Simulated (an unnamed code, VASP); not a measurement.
# One calculation of ZrGa3Ag, two programs

INCAR

```
SYSTEM = ZrGa3Ag
ALGO = Normal
EDIFF = 1E-6
EDIFFG = -0.04
ENCUT = 600
GGA = PE
IBRION = 2
ISIF = 3
ISMEAR = 0
LASPH = .True.
LCHARG = .False.
LREAL = .False.
LWAVE = .False.
NELM = 60
NSW = 90
PREC = Accurate
SIGMA = 0.1
```

KPOINTS

```
k-points
0
Gamma
  4 4 4
  0 0 0
```

Contents of POSCAR:

```
ZrGa3Ag
1.0
    4.4644276700      0.0000000000      0.0000000000
    0.0000000000      4.4644276700      0.0000000000
    0.0000000000      0.0000000000      4.4644276700
Zr Ga Ag
1 3 1
Direct
    0.5000000000      0.5000000000      0.5000000000
    0.5000000000      0.0000000000      0.0000000000
    0.0000000000      0.5000000000      0.0000000000
    0.0000000000      0.0000000000      0.5000000000
    0.0000000000      0.0000000000      0.0000000000
```

Input for the unnamed code:

```yaml
crystal:
  lattice:
    - [4.46442767, 0.0, 0.0]
    - [0.0, 4.46442767, 0.0]
    - [0.0, 0.0, 4.46442767]
  atoms:
    - { symbol: Zr, position: [0.5, 0.5, 0.5] }
    - { symbol: Ga, position: [0.5, 0.0, 0.0] }
    - { symbol: Ga, position: [0.0, 0.5, 0.0] }
    - { symbol: Ga, position: [0.0, 0.0, 0.5] }
    - { symbol: Ag, position: [0.0, 0.0, 0.0] }
basis:
  ecutwfc: 420
kpoints:
  mp_grid: { grid: [4, 4, 4] }
hamiltonian:
  xc: pbe
scf:
  occupations: { method: gaussian, width: 0.1 }
  lower_state_search: "off"
output:
  forces: true
  stress: true
  eigenvalues: true
relax:
  adjacent_minimum: "off"
  f_tol: 0.04
  max_steps: 70
  cell: { stress_tol: 0.4 }
```

Alike in both runs: task relaxation of cell and atoms; functional PBE; k mesh 4 × 4 × 4; occupations gaussian, width 0.1 eV; no spin polarisation.

|  | VASP | unnamed code |
| --- | --- | --- |
| version | VASP 6.6.1 | unnamed code |
| potentials or method | VASP PAW PBE potentials, release 64 (Zr_sv, Ga_d, Ag), cutoff 600 eV | scalar-relativistic, plane waves, PAW |
| valence electrons in the cell | 62 | 70 |

The unnamed code gave:

- gap on the k mesh at the Fermi level, each at its own relaxed structure (eV): none
- relaxed volume (Å³/atom): 22.46
- relaxed length of the cell vector where the two differ most in proportion (Å): 4.825

Q: Estimate VASP's values.

A: gap on the k mesh at the Fermi level, each at its own relaxed structure (eV): none; relaxed volume (Å³/atom): 22.52; relaxed length of the cell vector where the two differ most in proportion (Å): 4.829.

A gap of «none» marks a metal or a gap that the smearing closes. VASP's potentials hold 62 valence electrons a cell and the unnamed code's 70, so a difference there can come from the potentials and not from the codes.

Noted on VASP's run: the volume moved by over 15 %.

Cost of the runs:

|  | unnamed code | VASP |
| --- | --- | --- |
| wall time | 16 s | not given |
| run on | 1 thread | 1 core |
| processor | Intel Xeon at 2.8 GHz (Skylake/Cascade Lake) | AMD EPYC 7R13 (Zen 3) |
| launch command | `dft run input.yaml --threads 1 --pin off --max-ram 2560MiB --backend cpu --events-out ev --progress --plain --runs-dir out` | `mpirun -np 1 vasp_std > vasp.out` |

Each run was timed once on a shared host, so it is rough. The unnamed code's time covers its whole relaxation, of 5 steps. The unnamed code was a development build.
